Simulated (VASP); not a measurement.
# C in VASP: notebook

Runs on C. Level: PBE. Tasks: single point.

Program: VASP 6.6.1. These are calculated values, not measurements. Logs are shortened: lines on timing, memory, paths and dates and some standing lists are left out, and cuts for length are marked.

## (1) The cell of the first run

The cell holds a slab with vacuum, 8 atoms: a = 2.467 Å, b = 2.467 Å, c = 50.666 Å, α = 90.00°, β = 90.00°, γ = 120.00°.

## (2) Single point, PBE

INCAR

```
SYSTEM = C
PREC = Accurate
ENCUT = 520
EDIFF = 1E-7
ISMEAR = 0
SIGMA = 0.1
LREAL = .FALSE.
LASPH = .TRUE.
NELM = 60
ALGO = Normal
ISIF = 2
LWAVE = .FALSE.
LCHARG = .FALSE.
LDIPOL = .TRUE.
IDIPOL = 3
DIPOL = 0.5 0.5 0.500
GGA = PE
NBANDS = 26
```

KPOINTS

```
regular mesh
0
G
  15 15 1
  0 0 0
```

POSCAR

```
C
1.0
    2.4665086558      0.0000000000      0.0000000000
   -1.2332543279      2.1360591546      0.0000000000
    0.0000000000      0.0000000000     50.6655500286
C
8
Direct
    0.0000000000      0.0000000000      0.0690804698
    0.6666666667      0.3333333333      0.0690837004
    0.0000000000      0.0000000000      0.4565921326
    0.3333333333      0.6666666667      0.4565889021
    0.0000000000      0.0000000000      0.5434078674
    0.6666666667      0.3333333333      0.5434110979
    0.0000000000      0.0000000000      0.9309195302
    0.3333333333      0.6666666667      0.9309162996
```

Potentials or basis: VASP PAW PBE potentials, release 64 (C).

On the command line:

```
> cat potpaw_PBE.64/C/POTCAR > POTCAR
> mpirun -np 1 vasp_std > vasp.out
```

OUTCAR:

```text
SYSTEM = C
   PREC = Accurate
   ENCUT = 520
   EDIFF = 1E-7
   ISMEAR = 0
   LREAL = .FALSE.
   LASPH = .TRUE.
   NELM = 60
   ISIF = 2
   GGA = PE

 ion  position               nearest neighbor table
   1  0.000  0.000  0.069-   2 1.42   2 1.42   2 1.42
   2  0.667  0.333  0.069-   1 1.42   1 1.42   1 1.42
   3  0.000  0.000  0.457-   4 1.42   4 1.42   4 1.42
   4  0.333  0.667  0.457-   3 1.42   3 1.42   3 1.42
   5  0.000  0.000  0.543-   6 1.42   6 1.42   6 1.42
   6  0.667  0.333  0.543-   5 1.42   5 1.42   5 1.42
   7  0.000  0.000  0.931-   8 1.42   8 1.42   8 1.42
   8  0.333  0.667  0.931-   7 1.42   7 1.42   7 1.42

  LATTYP: Found a hexagonal cell.
 ALAT       =     2.4665086558
 C/A-ratio  =    20.5414037001

  Lattice vectors:

 A1 = (   2.4665086558,   0.0000000000,   0.0000000000)
 A2 = (  -1.2332543279,   2.1360591546,   0.0000000000)
 A3 = (   0.0000000000,   0.0000000000,  50.6655500286)

Analysis of symmetry for initial positions (statically):
=====================================================================
 Subroutine PRICEL returns:
 Original cell was already a primitive cell.

 Routine SETGRP: Setting up the symmetry group for a
 hexagonal supercell.

 Subroutine GETGRP returns: Found 12 space group operations
 (whereof 12 operations were pure point group operations)
 out of a pool of 24 trial point group operations.

The static configuration has the point symmetry D_3d.

Analysis of symmetry for dynamics (positions and initial velocities):
=====================================================================
 Subroutine PRICEL returns:
 Original cell was already a primitive cell.

 Routine SETGRP: Setting up the symmetry group for a
 hexagonal supercell.

 Subroutine GETGRP returns: Found 12 space group operations
 (whereof 12 operations were pure point group operations)
 out of a pool of 24 trial point group operations.

The dynamic configuration has the point symmetry D_3d.

 Subroutine INISYM returns: Found 12 space group operations
 (whereof 12 operations are pure point group operations),
 and found     1 'primitive' translations

----------------------------------------------------------------------------------------

                                     Primitive cell

  volume of cell :     266.9369

  direct lattice vectors                    reciprocal lattice vectors
     2.466508656  0.000000000  0.000000000     0.405431377  0.234075914  0.000000000
    -1.233254328  2.136059155  0.000000000     0.000000000  0.468151829  0.000000000
[... 111 lines left out ...]
   EFERMI =   0.00;   METHOD = LEGACY
   ISMEAR =     0;   SIGMA  =   0.10  broadening in eV -4-tet -1-fermi 0-gaus
   EFERMI_NEDOS =   21; number of points for ismear=-14 and -15
   IALGO  =     38    algorithm
   IMIX   =      4    mixing-type and parameters
     AMIX     =   0.40;   BMIX     =  1.00
     AMIX_MAG =   1.60;   BMIX_MAG =  1.00
  volume/ion in A,a.u.               =      33.37       225.17
  Fermi-wavevector in a.u.,A,eV,Ry     =   0.807214  1.525413  8.865477  0.651594
  Thomas-Fermi vector in A             =   1.915791
   LORBIT       =      0    0 simple, 1 ext, 2 COOP (PROOUT), +10 PAW based schemes
   GGA     = PE    functional components
   LHFCALC =     F    Hartree Fock is set to
   AEXX    =    0.0000 exact exchange contribution
   IVDW    =     0    specifies the selected vdW correction
   LEPSILON=     F    determine dielectric tensor
   LRPA    =     F    only Hartree local field effects (RPA)
 non-spin polarized calculation
 Gauss-broadening in eV      SIGMA  =   0.10
  energy-cutoff  :      520.00
  volume of cell :      266.94
 maximum number of plane-waves:      7278
   NGX =  9   NGY =  9   NGZ =189

 dipolmoment           0.000000      0.000000      0.000000 electrons x Angstroem

 number of electron      31.9999989 magnetization

 dipolmoment           0.000000      0.000000     -0.000000 electrons x Angstroem

 Free energy of the ion-electron system (eV)
  ---------------------------------------------------
  ext. energy  EPLUGINS =         0.00000000
  ---------------------------------------------------
  free energy    TOTEN  =       -73.79869335 eV

  energy without entropy =      -73.79491546  energy(sigma->0) =      -73.79680441

 E-fermi :  -1.8761     XC(G=0):  -3.2691

 val. band max:       -1.8762447187   @ k =   0.3333   0.3333   0.0000
 cond. band min:      -1.8761374660   @ k =   0.3333   0.3333   0.0000
 fundamental gap:      0.0001072528
 Fermi energy:        -1.8761486981

 k-point     1 :       0.0000    0.0000    0.0000
  band No.  band energies     occupation
      1     -21.3993      2.00000
      2     -21.3936      2.00000
      3     -21.3936      2.00000
      4     -21.3862      2.00000
      5      -9.5859      2.00000
      6      -9.4905      2.00000
[... 685 lines left out ...]
     25       9.2697      0.00000
     26       9.3534      0.00000

 [... further k-points ...]

------------------------ aborting loop because EDIFF is reached ----------------------------------------

 vacuum level on the upper side and lower side of the slab       (xc-potential included)        -1.150        -1.150

  FORCE on cell =-STRESS in cart. coord.  units (eV):
  Direction    XX          YY          ZZ          XY          YZ          ZX
  --------------------------------------------------------------------------------------
  -------------------------------------------------------------------------------------
  Total        0.3188050      0.3188050     -0.0454423      0.0000000      0.0000000      0.0000000
  in kB        1.9134936      1.9134936     -0.2727483      0.0000000      0.0000000      0.0000000
  external PRESSURE =       1.1847463 kB  Pullay stress =       0.0000000 kB

 VOLUME and BASIS-vectors are now :
 -----------------------------------------------------------------------------
  energy-cutoff  :      520.00
  volume of cell :      266.94
      direct lattice vectors                 reciprocal lattice vectors
     2.466508656  0.000000000  0.000000000     0.405431377  0.234075914  0.000000000
    -1.233254328  2.136059155  0.000000000     0.000000000  0.468151829  0.000000000
     0.000000000  0.000000000 50.665550029     0.000000000  0.000000000  0.019737277

 POSITION                                       TOTAL-FORCE (eV/Angst)
 -----------------------------------------------------------------------------------
      0.00000      0.00000      3.50000         0.000000     -0.000000      0.002810
      1.23325      0.71202      3.50016         0.000000     -0.000000     -0.002669
      0.00000      0.00000     23.13349         0.000000     -0.000000     -0.001521
     -0.00000      1.42404     23.13333        -0.000000     -0.000000      0.002467
      0.00000      0.00000     27.53206        -0.000000      0.000000      0.001521
      1.23325      0.71202     27.53222         0.000000      0.000000     -0.002467
      0.00000      0.00000     47.16555        -0.000000      0.000000     -0.002810
     -0.00000      1.42404     47.16539        -0.000000      0.000000      0.002669
 -----------------------------------------------------------------------------------
    total drift:                                0.000000     -0.000000      0.000000

  FREE ENERGIE OF THE ION-ELECTRON SYSTEM (eV)
  ---------------------------------------------------
  free  energy   TOTEN  =       -73.7986933545 eV

  energy  without entropy=      -73.7949154586  energy(sigma->0) =      -73.79680441

 vacuum level on the upper side and lower side of the slab         1.220         1.220
```

Wall time 6.3 min (1 thread of Intel Xeon Platinum 8259CL at 2.50GHz (Skylake/Cascade Lake), shared host); peak memory 0.4 GiB.

What came out:

* Free energy: -73.7987 eV
* Band gap on the k mesh: zero (filled and empty bands touch)

Forces in eV/Å, atoms in the order of the input:
```
C    0.000  0.000  0.003
C    0.000  0.000 -0.003
C    0.000  0.000 -0.002
C    0.000  0.000  0.002
C    0.000  0.000  0.002
C    0.000  0.000 -0.002
C    0.000  0.000 -0.003
C    0.000  0.000  0.003
```

## (3) Single point, PBE

This run uses another cell than the first one.

Edit INCAR of step 2 so:

```diff
@@ -3,3 +3,3 @@
 ENCUT = 520
-EDIFF = 1E-7
+EDIFF = 1E-6
 ISMEAR = 0
```

KPOINTS is that of step 2.

POSCAR

```
C
1.0
    2.4665086558      0.0000000000      0.0000000000
   -1.2332543279      2.1360591546      0.0000000000
    0.0000000000      0.0000000000     58.6655500286
C
8
Direct
    0.0000000000      0.0000000000      0.1278433424
    0.6666666667      0.3333333333      0.1278461324
    0.0000000000      0.0000000000      0.4625115000
    0.3333333333      0.6666666667      0.4625087099
    0.0000000000      0.0000000000      0.5374885000
    0.6666666667      0.3333333333      0.5374912901
    0.0000000000      0.0000000000      0.8721566576
    0.3333333333      0.6666666667      0.8721538676
```

Potentials or basis: VASP PAW PBE potentials, release 64 (C).

On the command line:

```
> cat potpaw_PBE.64/C/POTCAR > POTCAR
> mpirun -np 1 vasp_std > vasp.out
```

Run time: 6.2 min. Hardware: 1 thread of Intel Xeon Platinum 8259CL at 2.50GHz (Skylake/Cascade Lake), shared host; peak memory 0.44 GiB.

Results (log left out):

* Free energy: -73.7989 eV
* Band gap on the k mesh: zero (filled and empty bands touch)

Forces in eV/Å, atoms in the order of the input:
```
C    0.000  0.000  0.003
C    0.000  0.000 -0.003
C    0.000  0.000 -0.002
C    0.000  0.000  0.002
C    0.000  0.000  0.002
C    0.000  0.000 -0.002
C    0.000  0.000 -0.003
C    0.000  0.000  0.003
```

Levels at points of the mesh, in eV from the Fermi level:
```tsv
k point	band 13	band 14	band 15	band 16	band 17	band 18	band 19	band 20
(0.00, 0.00, 0.00)	-3.05	-3.05	-3.05	-3.05	3.18	3.25	3.27	3.70
```

## (4) Single point, PBE

This run uses another cell than the first one.

INCAR

```
PREC = Accurate ; ENCUT = 520
EDIFF = 1E-6 ; ISMEAR = 0
SIGMA = 0.1 ; LREAL = False
LASPH = True ; NELM = 100
ALGO = Normal ; ISIF = 2
LWAVE = False ; LCHARG = False
LDIPOL = True ; IDIPOL = 3
DIPOL = 0.5 0.5 0.500 ; GGA = PE
NBANDS = 26
```

KPOINTS

```
regular mesh
0
Gamma
  15 15 1
```

POSCAR is that of step 3.

Potentials or basis: VASP PAW PBE potentials, release 64 (C).

On the command line:

```
> cat potpaw_PBE.64/C/POTCAR > POTCAR
> mpirun -np 1 vasp_std > vasp.out
```

OUTCAR:

```text
PREC = Accurate
   ENCUT = 520
   EDIFF = 1E-6
   ISMEAR = 0
   LREAL = False
   LASPH = True
   NELM = 100
   ISIF = 2
   GGA = PE

 ion  position               nearest neighbor table
   1  0.000  0.000  0.128-   2 1.42   2 1.42   2 1.42
   2  0.667  0.333  0.128-   1 1.42   1 1.42   1 1.42
   3  0.000  0.000  0.463-   4 1.42   4 1.42   4 1.42
   4  0.333  0.667  0.463-   3 1.42   3 1.42   3 1.42
   5  0.000  0.000  0.537-   6 1.42   6 1.42   6 1.42
   6  0.667  0.333  0.537-   5 1.42   5 1.42   5 1.42
   7  0.000  0.000  0.872-   8 1.42   8 1.42   8 1.42
   8  0.333  0.667  0.872-   7 1.42   7 1.42   7 1.42

  LATTYP: Found a hexagonal cell.
 ALAT       =     2.4665086558
 C/A-ratio  =    23.7848547138

  Lattice vectors:

 A1 = (   2.4665086558,   0.0000000000,   0.0000000000)
 A2 = (  -1.2332543279,   2.1360591546,   0.0000000000)
 A3 = (   0.0000000000,   0.0000000000,  58.6655500286)

Analysis of symmetry for initial positions (statically):
=====================================================================
 Subroutine PRICEL returns:
 Original cell was already a primitive cell.

[... 885 lines left out ...]
     25       8.9447      0.00000
     26       9.0953      0.00000

 [... further k-points ...]

------------------------ aborting loop because EDIFF is reached ----------------------------------------

 vacuum level on the upper side and lower side of the slab       (xc-potential included)        -0.008        -0.008

  FORCE on cell =-STRESS in cart. coord.  units (eV):
  Direction    XX          YY          ZZ          XY          YZ          ZX
  --------------------------------------------------------------------------------------
  -------------------------------------------------------------------------------------
  Total        0.3188783      0.3188783     -0.0457548      0.0000000     -0.0000000      0.0000000
  in kB        1.6529377      1.6529377     -0.2371746      0.0000000     -0.0000000      0.0000000
  external PRESSURE =       1.0229003 kB  Pullay stress =       0.0000000 kB

 VOLUME and BASIS-vectors are now :
 -----------------------------------------------------------------------------
  energy-cutoff  :      520.00
  volume of cell :      309.09
      direct lattice vectors                 reciprocal lattice vectors
     2.466508656  0.000000000  0.000000000     0.405431377  0.234075914  0.000000000
    -1.233254328  2.136059155  0.000000000     0.000000000  0.468151829  0.000000000
     0.000000000  0.000000000 58.665550029     0.000000000  0.000000000  0.017045779

 POSITION                                       TOTAL-FORCE (eV/Angst)
 -----------------------------------------------------------------------------------
      0.00000      0.00000      7.50000         0.000000     -0.000000      0.002679
      1.23325      0.71202      7.50016         0.000000     -0.000000     -0.002805
      0.00000      0.00000     27.13349        -0.000000      0.000000     -0.001554
     -0.00000      1.42404     27.13333         0.000000     -0.000000      0.002435
      0.00000      0.00000     31.53206         0.000000     -0.000000      0.001554
      1.23325      0.71202     31.53222        -0.000000      0.000000     -0.002435
      0.00000      0.00000     51.16555        -0.000000      0.000000     -0.002679
     -0.00000      1.42404     51.16539        -0.000000      0.000000      0.002805
 -----------------------------------------------------------------------------------
    total drift:                                0.000000      0.000000      0.000000

  FREE ENERGIE OF THE ION-ELECTRON SYSTEM (eV)
  ---------------------------------------------------
  free  energy   TOTEN  =       -73.7988628056 eV

  energy  without entropy=      -73.7950849318  energy(sigma->0) =      -73.79697387

 vacuum level on the upper side and lower side of the slab         2.040         2.040
```

stdout:

```text
POSCAR found type information on POSCAR C
 POSCAR found :  1 types and       8 ions
 scaLAPACK will be used
 LDA part: xc-table for (Slater+PW92), standard interpolation
 -----------------------------------------------------------------------------
|                                                                             |
|           W    W    AA    RRRRR   N    N  II  N    N   GGGG   !!!           |
|           W    W   A  A   R    R  NN   N  II  NN   N  G    G  !!!           |
|           W    W  A    A  R    R  N N  N  II  N N  N  G       !!!           |
|           W WW W  AAAAAA  RRRRR   N  N N  II  N  N N  G  GGG   !            |
|           WW  WW  A    A  R   R   N   NN  II  N   NN  G    G                |
|           W    W  A    A  R    R  N    N  II  N    N   GGGG   !!!           |
|                                                                             |
|     One of the lattice vectors is very long (>50 A), but AMIN is rather     |
|     large. This can spoil convergence since charge sloshing might occur     |
|     along the long lattice vector. If problems with convergence are         |
|     observed, try to decrease AMIN to a smaller value (e.g. 0.01).          |
|     Note: This warning only applies if the self-consistency cycle is        |
|     used.                                                                   |
|                                                                             |
 -----------------------------------------------------------------------------

 POSCAR, INCAR and KPOINTS ok, starting setup
 FFT: planning ... GRIDC
 FFT: planning ... GRID_SOFT
 FFT: planning ... GRID
 WAVECAR not read
 entering main loop
```

Wall time 6.9 min (1 thread of Intel Xeon Platinum 8259CL at 2.50GHz (Skylake/Cascade Lake), shared host); peak memory 0.44 GiB.

What came out:

| Property | Result |
| --- | --- |
| Free energy | -73.7989 eV |
| Band gap on the k mesh | zero (filled and empty bands touch) |

Forces on the atoms (eV/Å):
```
C    0.000  0.000  0.003
C    0.000  0.000 -0.003
C    0.000  0.000 -0.002
C    0.000  0.000  0.002
C    0.000  0.000  0.002
C    0.000  0.000 -0.002
C    0.000  0.000 -0.003
C    0.000  0.000  0.003
```

## (5) Single point, PBE

This run uses another cell than the first one.

INCAR

```
PREC = Accurate
ENCUT = 520
EDIFF = 1E-6
ISMEAR = 1
SIGMA = 0.2
LREAL = F
LASPH = T
NELM = 60
ALGO = Normal
ISIF = 2
LWAVE = F
LCHARG = T
LDIPOL = T
IDIPOL = 3
DIPOL = 0.5 0.5 0.500
GGA = PE
LELF = T
LVHAR = T
LVACPOTAV = T
NBANDS = 26
```

KPOINTS

```
Automatic mesh
0
Gamma
  15 15 1
```

POSCAR is that of step 4.

On the command line:

```
> cat potpaw_PBE.64/C/POTCAR > POTCAR
> mpirun -np 1 vasp_std > vasp.out
```

It took 5.8 min on 1 thread of Intel Xeon Platinum 8259CL at 2.50GHz (Skylake/Cascade Lake), shared host; peak memory 0.44 GiB.

The run converged. Its results:

| Quantity | Value |
| --- | --- |
| Free energy | -73.7988 eV |
| Band gap on the k mesh | zero (filled and empty bands touch) |

Forces on the atoms (eV/Å):
```
C    0.000  0.000  0.003
C    0.000  0.000 -0.003
C    0.000  0.000 -0.002
C    0.000  0.000  0.002
C    0.000  0.000  0.002
C    0.000  0.000 -0.002
C    0.000  0.000 -0.003
C    0.000  0.000  0.003
```

Levels at points of the mesh, in eV from the Fermi level:
```csv
k point,band 14,band 15,band 16,band 17,band 18,band 19
"(0.00, 0.00, 0.00)",-3.05,-3.05,-3.05,3.18,3.25,3.27
```

## (6) Overview

```csv
cell,smearing,gap on the mesh (eV)
"a = 2.467, b = 2.467, c = 50.666 Å, angles 90.0, 90.0, 120.0°, 8 atoms",gaussian 0.1 eV,none
"a = 2.467, b = 2.467, c = 58.666 Å, angles 90.0, 90.0, 120.0°, 8 atoms",gaussian 0.1 eV,none
"a = 2.467, b = 2.467, c = 58.666 Å, angles 90.0, 90.0, 120.0°, 8 atoms",methfessel-paxton 0.2 eV,none
```

Alike in all rows: task single point; level PBE; potentials or basis VASP PAW PBE potentials, release 64 (C); no spin polarisation; k mesh 15 × 15 × 1; cutoff (eV) 520.

Absolute energies hang on the potentials; compare differences alone.
